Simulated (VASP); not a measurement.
# Ge (Fd-3m) in VASP: further runs

The runs below take Ge through single point, with LDA.

Everything below comes from runs of VASP 6.6.1. Logs are shortened: lines on timing, memory, paths and dates and some standing lists are left out, and cuts for length are marked.

**The experiment to reproduce.**

“Temperature-dependent photoluminescence in Ge: experiment and theory”, 2020, arxiv:2003.00143 reports, for a bulk crystal of Ge at 0 K: band gap 0.744 eV (indirect).

How close the calculation comes is told below.

## Step 1: The cell of the first run

Symmetry: Fd-3m, No. 227, cubic system. The conventional cell has a = 5.658 Å, b = 5.658 Å, c = 5.658 Å, α = 90.00°, β = 90.00°, γ = 90.00°. Ge (site symmetry -43m) has 4 Ge at 2.45 Å within 3.2 Å.

## Step 2: Single point, LDA

File INCAR:

```
  PREC = Accurate
  ENCUT = 520
  EDIFF = 1E-6
  ISMEAR = 0
  SIGMA = 0.1
  LREAL = F
  LASPH = T
  NELM = 80
  ALGO = Normal
  ISIF = 2
  LWAVE = F
  LCHARG = F
  NBANDS = 21
```

File KPOINTS:

```
regular mesh
0
Gamma
  6 6 6
```

File POSCAR:

```
Ge
1.0
    0.0000000000      2.8287700000      2.8287700000
    2.8287700000      0.0000000000      2.8287700000
    2.8287700000      2.8287700000      0.0000000000
Ge
2
Direct
    0.5000000000      0.5000000000      0.5000000000
    0.7500000000      0.7500000000      0.7500000000
```

Potentials or basis: VASP PAW LDA potentials, release 64 (Ge_d).

Started as:

```
$ cat potpaw_LDA.64/Ge_d/POTCAR > POTCAR
$ mpirun -np 1 vasp_std > vasp.out
```

OUTCAR:

```text
PREC = Accurate
   ENCUT = 520
   EDIFF = 1E-6
   ISMEAR = 0
   LREAL = F
   LASPH = T
   NELM = 80
   ISIF = 2

 ion  position               nearest neighbor table
   1  0.500  0.500  0.500-   2 2.45   2 2.45   2 2.45   2 2.45
   2  0.750  0.750  0.750-   1 2.45   1 2.45   1 2.45   1 2.45

  LATTYP: Found a face centered cubic cell.
 ALAT       =     5.6575400000

  Lattice vectors:

 A1 = (   0.0000000000,   2.8287700000,   2.8287700000)
 A2 = (   2.8287700000,   0.0000000000,   2.8287700000)
 A3 = (   2.8287700000,   2.8287700000,   0.0000000000)

Analysis of symmetry for initial positions (statically):
=====================================================================
 Subroutine PRICEL returns:
 Original cell was already a primitive cell.

 Routine SETGRP: Setting up the symmetry group for a
 face centered cubic supercell.

 Subroutine GETGRP returns: Found 48 space group operations
 (whereof 24 operations were pure point group operations)
 out of a pool of 48 trial point group operations.

The static configuration has the point symmetry T_d .
 The point group associated with its full space group is O_h .

Analysis of symmetry for dynamics (positions and initial velocities):
=====================================================================
 Subroutine PRICEL returns:
 Original cell was already a primitive cell.

 Routine SETGRP: Setting up the symmetry group for a
 face centered cubic supercell.

 Subroutine GETGRP returns: Found 48 space group operations
 (whereof 24 operations were pure point group operations)
 out of a pool of 48 trial point group operations.

The dynamic configuration has the point symmetry T_d .
 The point group associated with its full space group is O_h .

 Subroutine INISYM returns: Found 48 space group operations
 (whereof 24 operations are pure point group operations),
 and found     1 'primitive' translations

----------------------------------------------------------------------------------------

                                     Primitive cell

  volume of cell :      45.2713

  direct lattice vectors                    reciprocal lattice vectors
     0.000000000  2.828770000  2.828770000    -0.176755268  0.176755268  0.176755268
     2.828770000  0.000000000  2.828770000     0.176755268 -0.176755268  0.176755268
     2.828770000  2.828770000  0.000000000     0.176755268  0.176755268 -0.176755268

  length of vectors
     4.000484899  4.000484899  4.000484899     0.306149105  0.306149105  0.306149105

  position of ions in fractional coordinates (direct lattice)
     0.500000000  0.500000000  0.500000000
     0.750000000  0.750000000  0.750000000

  ion indices of the primitive-cell ions
   primitive index   ion index
                 1           1
                 2           2

----------------------------------------------------------------------------------------

 KPOINTS: regular mesh

Automatic generation of k-mesh.
 Grid dimensions read from file:
 generate k-points for:    6    6    6

 Generating k-lattice:

  Cartesian coordinates                     Fractional coordinates (reciprocal lattice)
    -0.029459211  0.029459211  0.029459211     0.166666667  0.000000000  0.000000000
     0.029459211 -0.029459211  0.029459211     0.000000000  0.166666667  0.000000000
     0.029459211  0.029459211 -0.029459211     0.000000000  0.000000000  0.166666667

  Length of vectors
     0.051024851  0.051024851  0.051024851

  Shift w.r.t. Gamma in fractional coordinates (k-lattice)
     0.000000000  0.000000000  0.000000000

 Subroutine IBZKPT returns following result:
 ===========================================

 Found     16 irreducible k-points:

 Following reciprocal coordinates:
            Coordinates               Weight
  0.000000  0.000000  0.000000      1.000000
  0.166667  0.000000  0.000000      8.000000
  0.333333  0.000000  0.000000      8.000000
  0.500000  0.000000  0.000000      4.000000
  0.166667  0.166667  0.000000      6.000000
  0.333333  0.166667  0.000000     24.000000
[... 8 lines left out ...]
 -0.333333  0.333333  0.166667     24.000000
 -0.333333  0.500000  0.166667     12.000000
   k-points           NKPTS =     16   k-points in BZ     NKDIM =     16   number of bands    NBANDS=     21
   number of dos      NEDOS =    301   number of ions     NIONS =      2
   total plane-waves  NPLWV =  27000
   dimension x,y,z NGX =    30 NGY =   30 NGZ =   30
   dimension x,y,z NGXF=    60 NGYF=   60 NGZF=   60
   ions per type =               2
   NGX,Y,Z   is equivalent  to a cutoff of  12.47, 12.47, 12.47 a.u.
   NGXF,Y,Z  is equivalent  to a cutoff of  24.93, 24.93, 24.93 a.u.
 SYSTEM =  unknown system
   PREC   = accura    normal or accurate (medium, high low for compatibility)
   ISTART =      0    job   : 0-new  1-cont  2-samecut
   ICHARG =      2    charge: 1-file 2-atom 10-const
   ISPIN  =      1    spin polarized calculation?
   LNONCOLLINEAR =      F non collinear calculations
   LSORBIT =      F    spin-orbit coupling
   LASPH  =      T    aspherical Exc in radial PAW
   ENCUT  =  520.0 eV  38.22 Ry    6.18 a.u.   7.44  7.44  7.44*2*pi/ulx,y,z
   NELM   =     80;   NELMIN=  2; NELMDL= -5     # of ELM steps
   EDIFF  = 0.1E-05   stopping-criterion for ELM
   LREAL  =      F    real-space projection
   EDIFFG = 0.1E-04   stopping-criterion for IOM
   NSW    =      0    number of steps for IOM
   IBRION =     -1    ionic relax: 0-MD 1-quasi-New 2-CG
   NFREE  =      0    steps in history (QN), initial steepest desc. (CG)
   ISIF   =      2    stress and relaxation
   ISYM   =      2    0-nonsym 1-usesym 2-fastsym
   POTIM  = 0.5000    time-step for ionic-motion
   TEBEG  =    0.0;   TEEND  =   0.0 temperature during run
   PSTRESS=    0.0 pullay stress
   NELECT =      28.0000    total number of electrons
   NUPDOWN=      -1.0000    fix difference up-down
   EMIN   =  10.00;   EMAX   =-10.00  energy-range for DOS
   EFERMI =   0.00;   METHOD = LEGACY
   ISMEAR =     0;   SIGMA  =   0.10  broadening in eV -4-tet -1-fermi 0-gaus
   EFERMI_NEDOS =   21; number of points for ismear=-14 and -15
   IALGO  =     38    algorithm
   IMIX   =      4    mixing-type and parameters
     AMIX     =   0.40;   BMIX     =  1.00
     AMIX_MAG =   1.60;   BMIX_MAG =  1.00
  volume/ion in A,a.u.               =      22.64       152.75
  Fermi-wavevector in a.u.,A,eV,Ry     =   1.394825  2.635838 26.470653  1.945538
  Thomas-Fermi vector in A             =   2.518337
   LORBIT       =      0    0 simple, 1 ext, 2 COOP (PROOUT), +10 PAW based schemes
   GGA     = CA    functional components
   LHFCALC =     F    Hartree Fock is set to
   AEXX    =    0.0000 exact exchange contribution
   IVDW    =     0    specifies the selected vdW correction
   LEPSILON=     F    determine dielectric tensor
   LRPA    =     F    only Hartree local field effects (RPA)
 non-spin polarized calculation
 Gauss-broadening in eV      SIGMA  =   0.10
  energy-cutoff  :      520.00
  volume of cell :       45.27
 maximum number of plane-waves:      1243
 NGX is ok and might be reduce to    30
   NGX = 15   NGY = 15   NGZ = 15

 number of electron      28.0000022 magnetization

 Free energy of the ion-electron system (eV)
  ---------------------------------------------------
  ext. energy  EPLUGINS =         0.00000000
  ---------------------------------------------------
  free energy    TOTEN  =       -10.34253531 eV

  energy without entropy =      -10.34107315  energy(sigma->0) =      -10.34180423

 E-fermi :   4.7275     XC(G=0): -10.2851

 val. band max:        4.5927015957   @ k =   0.0000   0.0000   0.0000
 cond. band min:       4.7343151291   @ k =   0.0000   0.0000   0.0000
 fundamental gap:      0.1416135334
 Fermi energy:         4.7274941817

 k-point     1 :       0.0000    0.0000    0.0000
  band No.  band energies     occupation
      1     -20.2018      2.00000
      2     -20.2018      2.00000
      3     -20.2018      2.00000
      4     -20.1652      2.00000
      5     -20.1652      2.00000
      6     -19.9545      2.00000
[... 13 lines left out ...]
     20      14.2787      0.00000
     21      14.2787      0.00000

 k-point     2 :       0.1667    0.0000    0.0000
  band No.  band energies     occupation
      1     -20.2137      2.00000
      2     -20.2137      2.00000
      3     -20.1975      2.00000
      4     -20.1479      2.00000
      5     -20.1479      2.00000
      6     -19.9716      2.00000
[... 13 lines left out ...]
     20      13.0887      0.00000
     21      13.0887      0.00000

 k-point     3 :       0.3333    0.0000    0.0000
  band No.  band energies     occupation
      1     -20.2239      2.00000
      2     -20.2239      2.00000
      3     -20.1886      2.00000
      4     -20.1288      2.00000
      5     -20.1288      2.00000
      6     -19.9859      2.00000
[... 13 lines left out ...]
     20      13.6990      0.00000
     21      13.6990      0.00000

 k-point     4 :       0.5000    0.0000    0.0000
  band No.  band energies     occupation
      1     -20.2263      2.00000
      2     -20.2263      2.00000
      3     -20.1840      2.00000
      4     -20.1233      2.00000
      5     -20.1233      2.00000
      6     -19.9891      2.00000
[... 13 lines left out ...]
     20      15.6438      0.00000
     21      15.9031      0.00000

 k-point     5 :       0.1667    0.1667    0.0000
  band No.  band energies     occupation
      1     -20.2114      2.00000
      2     -20.2114      2.00000
      3     -20.2107      2.00000
      4     -20.1496      2.00000
      5     -20.1279      2.00000
      6     -20.0053      2.00000
[... 13 lines left out ...]
     20      12.9506      0.00000
     21      14.7510      0.00000
[... 190 lines left out ...]
     20      16.1685      0.00000
     21      17.5602      0.00000

 k-point    14 :       0.5000    0.3333    0.1667
  band No.  band energies     occupation
      1     -20.2412      2.00000
      2     -20.2381      2.00000
      3     -20.1626      2.00000
      4     -20.1084      2.00000
      5     -20.0742      2.00000
      6     -20.0579      2.00000
[... 13 lines left out ...]
     20      14.5653      0.00000
     21      17.0152      0.00000

 k-point    15 :      -0.3333    0.3333    0.1667
  band No.  band energies     occupation
      1     -20.2512      2.00000
      2     -20.2409      2.00000
      3     -20.1404      2.00000
      4     -20.0903      2.00000
      5     -20.0678      2.00000
      6     -20.0598      2.00000
[... 13 lines left out ...]
     20      16.4569      0.00000
     21      16.5920      0.00000

 k-point    16 :      -0.3333    0.5000    0.1667
  band No.  band energies     occupation
      1     -20.2466      2.00000
      2     -20.2466      2.00000
      3     -20.1201      2.00000
      4     -20.1201      2.00000
      5     -20.0542      2.00000
      6     -20.0542      2.00000
[... 13 lines left out ...]
     20      15.6805      0.00000
     21      17.6275      0.00000

------------------------ aborting loop because EDIFF is reached ----------------------------------------

  FORCE on cell =-STRESS in cart. coord.  units (eV):
  Direction    XX          YY          ZZ          XY          YZ          ZX
  --------------------------------------------------------------------------------------
  -------------------------------------------------------------------------------------
  Total       -0.2688372     -0.2688372     -0.2688372     -0.0000000      0.0000000     -0.0000000
  in kB       -9.5143049     -9.5143049     -9.5143049     -0.0000000      0.0000000     -0.0000000
  external PRESSURE =      -9.5143049 kB  Pullay stress =       0.0000000 kB

 VOLUME and BASIS-vectors are now :
 -----------------------------------------------------------------------------
  energy-cutoff  :      520.00
  volume of cell :       45.27
      direct lattice vectors                 reciprocal lattice vectors
     0.000000000  2.828770000  2.828770000    -0.176755268  0.176755268  0.176755268
     2.828770000  0.000000000  2.828770000     0.176755268 -0.176755268  0.176755268
     2.828770000  2.828770000  0.000000000     0.176755268  0.176755268 -0.176755268

 POSITION                                       TOTAL-FORCE (eV/Angst)
 -----------------------------------------------------------------------------------
      2.82877      2.82877      2.82877        -0.000000     -0.000000     -0.000000
      4.24315      4.24315      4.24315         0.000000      0.000000      0.000000
 -----------------------------------------------------------------------------------
    total drift:                                0.000000     -0.000000     -0.000000

  FREE ENERGIE OF THE ION-ELECTRON SYSTEM (eV)
  ---------------------------------------------------
  free  energy   TOTEN  =       -10.3425353060 eV

  energy  without entropy=      -10.3410731455  energy(sigma->0) =      -10.34180423
```

It took 5.5 s on 1 thread of Intel Xeon 6975P-C (Granite Rapids), shared host; peak memory 0.14 GiB.

What came out:

* Free energy: -10.3425 eV
* Pressure: -1.0 GPa
* Band gap on the k mesh: zero (filled and empty bands touch)

Caveat: semilocal functionals underestimate gaps, so a narrow gap can read as zero.

(Part 1 of 2 ends here.)
